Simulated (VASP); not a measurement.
# GaH2 (P4/mmm) in VASP: further runs

Runs on GaH2. Level: PBE. Tasks: single point.

Everything below comes from runs of VASP 6.6.1. Logs are shortened: lines on timing, memory, paths and dates and some standing lists are left out, and cuts for length are marked.

## 1. The cell of the first run

The structure is tetragonal, space group P4/mmm (No. 123). Conventional cell: a = 3.006 Å, b = 3.006 Å, c = 4.045 Å, α = 90.00°, β = 90.00°, γ = 90.00°. Ga (site symmetry 4/mmm) has 2 H at 1.54 Å within 2.0 Å. H (site symmetry 4mm) has 1 H at 0.97 Å within 1.3 Å.

The cell was generated, and may not be a known phase.

## 2. Single point, PBE

The input, INCAR:

```
SYSTEM = GaH2
PREC = Accurate
ENCUT = 500
EDIFF = 1E-6
ISMEAR = 0
SIGMA = 0.1
LREAL = .False.
LASPH = .True.
NELM = 120
ALGO = Normal
ISIF = 2
LWAVE = .False.
LCHARG = .True.
GGA = PE
LELF = .True.
LVHAR = .True.
NBANDS = 14
GGA_COMPAT = .False.
```

The input, KPOINTS:

```
regular mesh
0
Gamma
  6 6 4
  0 0 0
```

The input, POSCAR:

```
GaH2
1.0
    3.0055676000      0.0000000000      0.0000000000
    0.0000000000      3.0055676000      0.0000000000
    0.0000000000      0.0000000000      4.0446282200
Ga H
1 2
Direct
    0.5000000000      0.5000000000      0.5000000000
    0.5000000000      0.5000000000      0.8800792600
    0.5000000000      0.5000000000      0.1199207400
```

Potentials or basis: VASP PAW PBE potentials, release 64 (Ga_d, H).

Run with:

```sh
cat potpaw_PBE.64/Ga_d/POTCAR potpaw_PBE.64/H/POTCAR > POTCAR
mpirun -np 1 vasp_std > vasp.out
```

OUTCAR:

```text
SYSTEM = GaH2
   PREC = Accurate
   ENCUT = 500
   EDIFF = 1E-6
   ISMEAR = 0
   LREAL = .False.
   LASPH = .True.
   NELM = 120
   ISIF = 2
   GGA = PE

 ion  position               nearest neighbor table
   1  0.500  0.500  0.500-   2 1.54   3 1.54
   2  0.500  0.500  0.880-   1 1.54
   3  0.500  0.500  0.120-   1 1.54

  LATTYP: Found a simple tetragonal cell.
 ALAT       =     3.0055676000
 C/A-ratio  =     1.3457119447

  Lattice vectors:

 A1 = (   3.0055676000,   0.0000000000,   0.0000000000)
 A2 = (   0.0000000000,   3.0055676000,   0.0000000000)
 A3 = (   0.0000000000,   0.0000000000,   4.0446282200)

Analysis of symmetry for initial positions (statically):
=====================================================================
 Subroutine PRICEL returns:
 Original cell was already a primitive cell.

 Routine SETGRP: Setting up the symmetry group for a
 simple tetragonal supercell.

 Subroutine GETGRP returns: Found 16 space group operations
 (whereof 16 operations were pure point group operations)
 out of a pool of 16 trial point group operations.

The static configuration has the point symmetry D_4h.

Analysis of symmetry for dynamics (positions and initial velocities):
=====================================================================
 Subroutine PRICEL returns:
 Original cell was already a primitive cell.

 Routine SETGRP: Setting up the symmetry group for a
 simple tetragonal supercell.

 Subroutine GETGRP returns: Found 16 space group operations
 (whereof 16 operations were pure point group operations)
 out of a pool of 16 trial point group operations.

The dynamic configuration has the point symmetry D_4h.

 Subroutine INISYM returns: Found 16 space group operations
 (whereof 16 operations are pure point group operations),
 and found     1 'primitive' translations

----------------------------------------------------------------------------------------

                                     Primitive cell

  volume of cell :      36.5369

  direct lattice vectors                    reciprocal lattice vectors
     3.005567600  0.000000000  0.000000000     0.332715857  0.000000000  0.000000000
     0.000000000  3.005567600  0.000000000     0.000000000  0.332715857  0.000000000
     0.000000000  0.000000000  4.044628220     0.000000000  0.000000000  0.247241513

  length of vectors
     3.005567600  3.005567600  4.044628220     0.332715857  0.332715857  0.247241513

  position of ions in fractional coordinates (direct lattice)
     0.500000000  0.500000000  0.500000000
     0.500000000  0.500000000  0.880079260
     0.500000000  0.500000000  0.119920740

  ion indices of the primitive-cell ions
   primitive index   ion index
                 1           1
                 2           2
                 3           3

----------------------------------------------------------------------------------------

 KPOINTS: regular mesh

Automatic generation of k-mesh.
 Grid dimensions read from file:
 generate k-points for:    6    6    4

 Generating k-lattice:

  Cartesian coordinates                     Fractional coordinates (reciprocal lattice)
     0.055452643  0.000000000  0.000000000     0.166666667  0.000000000  0.000000000
     0.000000000  0.055452643  0.000000000     0.000000000  0.166666667  0.000000000
     0.000000000  0.000000000  0.061810378     0.000000000  0.000000000  0.250000000

  Length of vectors
     0.055452643  0.055452643  0.061810378

  Shift w.r.t. Gamma in fractional coordinates (k-lattice)
     0.000000000  0.000000000  0.000000000

 Subroutine IBZKPT returns following result:
 ===========================================

 Found     30 irreducible k-points:

 Following reciprocal coordinates:
            Coordinates               Weight
  0.000000  0.000000  0.000000      1.000000
  0.166667  0.000000  0.000000      4.000000
  0.333333  0.000000  0.000000      4.000000
  0.500000  0.000000  0.000000      2.000000
  0.166667  0.166667  0.000000      4.000000
  0.333333  0.166667  0.000000      8.000000
[... 16 lines left out ...]
  0.333333  0.000000  0.500000      4.000000
  0.500000  0.000000  0.500000      2.000000
 [... further k-points ...]
   k-points           NKPTS =     30   k-points in BZ     NKDIM =     30   number of bands    NBANDS=     14
   number of dos      NEDOS =    301   number of ions     NIONS =      3
   total plane-waves  NPLWV =  17280
   dimension x,y,z NGX =    24 NGY =   24 NGZ =   30
   dimension x,y,z NGXF=    48 NGYF=   48 NGZF=   60
   ions per type =               1   2
   NGX,Y,Z   is equivalent  to a cutoff of  13.28, 13.28, 12.33 a.u.
   NGXF,Y,Z  is equivalent  to a cutoff of  26.55, 26.55, 24.66 a.u.
 SYSTEM =  GaH2
   PREC   = accura    normal or accurate (medium, high low for compatibility)
   ISTART =      0    job   : 0-new  1-cont  2-samecut
   ICHARG =      2    charge: 1-file 2-atom 10-const
   ISPIN  =      1    spin polarized calculation?
   LNONCOLLINEAR =      F non collinear calculations
   LSORBIT =      F    spin-orbit coupling
   LASPH  =      T    aspherical Exc in radial PAW
   ENCUT  =  500.0 eV  36.75 Ry    6.06 a.u.   5.48  5.48  7.37*2*pi/ulx,y,z
   NELM   =    120;   NELMIN=  2; NELMDL= -5     # of ELM steps
   EDIFF  = 0.1E-05   stopping-criterion for ELM
   LREAL  =      F    real-space projection
   EDIFFG = 0.1E-04   stopping-criterion for IOM
   NSW    =      0    number of steps for IOM
   IBRION =     -1    ionic relax: 0-MD 1-quasi-New 2-CG
   NFREE  =      0    steps in history (QN), initial steepest desc. (CG)
   ISIF   =      2    stress and relaxation
   ISYM   =      2    0-nonsym 1-usesym 2-fastsym
   POTIM  = 0.5000    time-step for ionic-motion
   TEBEG  =    0.0;   TEEND  =   0.0 temperature during run
   PSTRESS=    0.0 pullay stress
   NELECT =      15.0000    total number of electrons
   NUPDOWN=      -1.0000    fix difference up-down
   EMIN   =  10.00;   EMAX   =-10.00  energy-range for DOS
   EFERMI =   0.00;   METHOD = LEGACY
   ISMEAR =     0;   SIGMA  =   0.10  broadening in eV -4-tet -1-fermi 0-gaus
   EFERMI_NEDOS =   21; number of points for ismear=-14 and -15
   IALGO  =     38    algorithm
   IMIX   =      4    mixing-type and parameters
     AMIX     =   0.40;   BMIX     =  1.00
     AMIX_MAG =   1.60;   BMIX_MAG =  1.00
  volume/ion in A,a.u.               =      12.18        82.19
  Fermi-wavevector in a.u.,A,eV,Ry     =   1.216731  2.299289 20.142545  1.480435
  Thomas-Fermi vector in A             =   2.352075
   LORBIT       =      0    0 simple, 1 ext, 2 COOP (PROOUT), +10 PAW based schemes
   GGA     = PE    functional components
   LHFCALC =     F    Hartree Fock is set to
   AEXX    =    0.0000 exact exchange contribution
   IVDW    =     0    specifies the selected vdW correction
   LEPSILON=     F    determine dielectric tensor
   LRPA    =     F    only Hartree local field effects (RPA)
 non-spin polarized calculation
 Gauss-broadening in eV      SIGMA  =   0.10
  energy-cutoff  :      500.00
  volume of cell :       36.54
 maximum number of plane-waves:       959
 NGX is ok and might be reduce to    24

 number of electron      15.0000011 magnetization

 Free energy of the ion-electron system (eV)
  ---------------------------------------------------
  ext. energy  EPLUGINS =         0.00000000
  ---------------------------------------------------
  free energy    TOTEN  =        -7.89181331 eV

  energy without entropy =       -7.88651230  energy(sigma->0) =       -7.88916280

 E-fermi :   1.8415     XC(G=0):  -8.6702

 val. band max:        1.8202896202   @ k =   0.5000   0.5000   0.0000
 cond. band min:       1.9060273673   @ k =   0.3333   0.1667   0.2500
 fundamental gap:      0.0857377472
 Fermi energy:         1.8415080208

 k-point     1 :       0.0000    0.0000    0.0000
  band No.  band energies     occupation
      1     -13.5753      2.00000
      2     -13.3117      2.00000
      3     -13.0769      2.00000
      4     -13.0681      2.00000
      5     -13.0681      2.00000
      6      -8.8254      2.00000
      7      -0.1049      2.00000
      8       0.1109      2.00000
      9       8.9474      0.00000
     10       8.9474      0.00000
     11      10.2925      0.00000
     12      12.4740      0.00000
     13      15.7284      0.00000
     14      19.0619      0.00000

 k-point     2 :       0.1667    0.0000    0.0000
  band No.  band energies     occupation
      1     -13.5636      2.00000
      2     -13.2778      2.00000
      3     -13.0926      2.00000
      4     -13.0887      2.00000
      5     -13.0664      2.00000
      6      -8.4974      2.00000
      7       0.1778      2.00000
      8       0.2236      2.00000
      9       5.5269      0.00000
     10       9.3454      0.00000
     11      11.1329      0.00000
     12      14.1151      0.00000
     13      14.9818      0.00000
     14      17.1072      0.00000

 k-point     3 :       0.3333    0.0000    0.0000
  band No.  band energies     occupation
      1     -13.5423      2.00000
      2     -13.2106      2.00000
      3     -13.1294      2.00000
      4     -13.1237      2.00000
      5     -13.0629      2.00000
      6      -7.6706      2.00000
      7       0.0331      2.00000
      8       0.8347      2.00000
      9       2.8422      0.00000
     10      10.3610      0.00000
     11      10.7693      0.00000
     12      11.5054      0.00000
     13      14.1331      0.00000
     14      18.6243      0.00000
[... 324 lines left out ...]
 k-point    23 :       0.3333    0.0000    0.5000
  band No.  band energies     occupation
      1     -13.3645      2.00000
      2     -13.1957      2.00000
      3     -13.1394      2.00000
      4     -13.1234      2.00000
      5     -13.0672      2.00000
      6      -6.4454      2.00000
      7      -4.8911      2.00000
      8       2.0874      0.00051
      9       5.8946      0.00000
     10      11.1894      0.00000
     11      11.2121      0.00000
     12      12.2250      0.00000
     13      15.9486      0.00000
     14      16.2756      0.00000

 k-point    24 :       0.5000    0.0000    0.5000
  band No.  band energies     occupation
      1     -13.3601      2.00000
      2     -13.1607      2.00000
      3     -13.1560      2.00000
      4     -13.1388      2.00000
      5     -13.0654      2.00000
      6      -6.1856      2.00000
      7      -3.8766      2.00000
      8       0.1624      2.00000
      9       4.9765      0.00000
     10      11.5825      0.00000
     11      11.9165      0.00000
     12      12.4722      0.00000
     13      16.8150      0.00000
     14      17.1129      0.00000

 [... further k-points ...]

------------------------ aborting loop because EDIFF is reached ----------------------------------------

  FORCE on cell =-STRESS in cart. coord.  units (eV):
  Direction    XX          YY          ZZ          XY          YZ          ZX
  --------------------------------------------------------------------------------------
  -------------------------------------------------------------------------------------
  Total       -1.3917177     -1.3917177      7.9381234      0.0000000      0.0000000      0.0000000
  in kB      -61.0281399    -61.0281399    348.0942260      0.0000000      0.0000000      0.0000000
  external PRESSURE =      75.3459821 kB  Pullay stress =       0.0000000 kB

 VOLUME and BASIS-vectors are now :
 -----------------------------------------------------------------------------
  energy-cutoff  :      500.00
  volume of cell :       36.54
      direct lattice vectors                 reciprocal lattice vectors
     3.005567600  0.000000000  0.000000000     0.332715857  0.000000000  0.000000000
     0.000000000  3.005567600  0.000000000     0.000000000  0.332715857  0.000000000
     0.000000000  0.000000000  4.044628220     0.000000000  0.000000000  0.247241513

 POSITION                                       TOTAL-FORCE (eV/Angst)
 -----------------------------------------------------------------------------------
      1.50278      1.50278      2.02231        -0.000000      0.000000      0.000000
      1.50278      1.50278      3.55959         0.000000     -0.000000      0.617220
      1.50278      1.50278      0.48503        -0.000000     -0.000000     -0.617220
 -----------------------------------------------------------------------------------
    total drift:                                0.000000      0.000000     -0.000000

  FREE ENERGIE OF THE ION-ELECTRON SYSTEM (eV)
  ---------------------------------------------------
  free  energy   TOTEN  =        -7.8918133070 eV

  energy  without entropy=       -7.8865123006  energy(sigma->0) =       -7.88916280
```

It took 8.5 s on 1 thread of Intel Xeon 8481C, shared host; peak memory 0.15 GiB.

Results:

| Item | Value |
| --- | --- |
| Free energy | -7.8918 eV |
| Pressure | 7.5 GPa |
| Largest force | 0.617 eV/Å |
| Band gap on the k mesh | zero (an odd number of electrons rules out a gap without spin polarisation) |

Forces on the atoms (eV/Å):
```
Ga   0.000  0.000  0.000
H    0.000  0.000  0.617
H    0.000  0.000 -0.617
```

Caveat: the k points lie up to 0.39 Å⁻¹ apart, too coarse for converged energies and pressures of a metal; an odd number of electrons without spin polarisation forces a metal; a magnetic or distorted state may lie lower.

## 3. Single point, PBE

This run uses another cell than the first one, of 17.46 Å³/atom.

The input, INCAR:

```
PREC = Accurate
ENCUT = 500
EDIFF = 1E-6
ISMEAR = 0
SIGMA = 0.1
LREAL = F
LASPH = T
NELM = 120
ALGO = Normal
ISIF = 2
LWAVE = F
LCHARG = T
GGA = PE
LELF = T
LVHAR = T
NBANDS = 14
GGA_COMPAT = F
```

The input, KPOINTS:

```
regular mesh
0
Gamma
  6 6 4
```

The input, POSCAR:

```
GaH2
1.0
    2.5964930354      0.0000000000      0.0000000000
    0.0000000000      2.5964930354      0.0000000000
    0.0000000000      0.0000000000      7.7691049484
Ga H
1 2
Direct
    0.5000000000      0.5000000000      0.5000000000
    0.5000000000      0.5000000000      0.9518852232
    0.5000000000      0.5000000000      0.0481147768
```

Potentials or basis: VASP PAW PBE potentials, release 64 (Ga_d, H).

Run with:

```sh
cat potpaw_PBE.64/Ga_d/POTCAR potpaw_PBE.64/H/POTCAR > POTCAR
mpirun -np 1 vasp_std > vasp.out
```

It took 15 s on 1 thread of Intel Xeon 8481C, shared host; peak memory 0.17 GiB.

Results (log left out):

- Free energy: -9.2424 eV
- Pressure: -0.1 GPa
- Largest force: 0.003 eV/Å
- Band gap on the k mesh: zero (an odd number of electrons rules out a gap without spin polarisation)

Forces in eV/Å, atoms in the order of the input:
```
Ga   0.000  0.000  0.000
H    0.000  0.000 -0.003
H    0.000  0.000  0.003
```

Levels at points of the mesh, in eV from the Fermi level:
| k point | band 5 | band 6 | band 7 | band 8 | band 9 | band 10 | band 11 | band 12 |
| --- | --- | --- | --- | --- | --- | --- | --- | --- |
| (0.00, 0.00, 0.00) | -14.99 | -9.54 | -7.19 | -2.04 | 4.32 | 5.07 | 11.56 | 11.56 |
| (0.50, 0.00, 0.00) | -15.05 | -5.61 | -4.29 | -3.26 | 2.33 | 5.59 | 5.60 | 7.83 |
| (0.50, 0.50, 0.00) | -14.81 | -4.33 | 0.65 | 0.65 | 1.49 | 5.73 | 6.55 | 9.98 |
| (0.00, 0.00, 0.50) | -14.99 | -9.53 | -7.25 | -1.69 | 2.36 | 8.80 | 10.02 | 11.56 |
| (0.50, 0.00, 0.50) | -15.05 | -5.59 | -4.34 | -3.26 | 2.62 | 4.71 | 6.49 | 7.52 |
| (0.50, 0.50, 0.50) | -14.81 | -4.33 | 0.66 | 0.66 | 1.46 | 5.73 | 6.87 | 9.33 |

Caveat: the k points lie up to 0.40 Å⁻¹ apart, too coarse for converged energies and pressures of a metal; an odd number of electrons without spin polarisation forces a metal; a magnetic or distorted state may lie lower.

The gap in the log of VASP goes by the Fermi energy; the results here count the filled bands.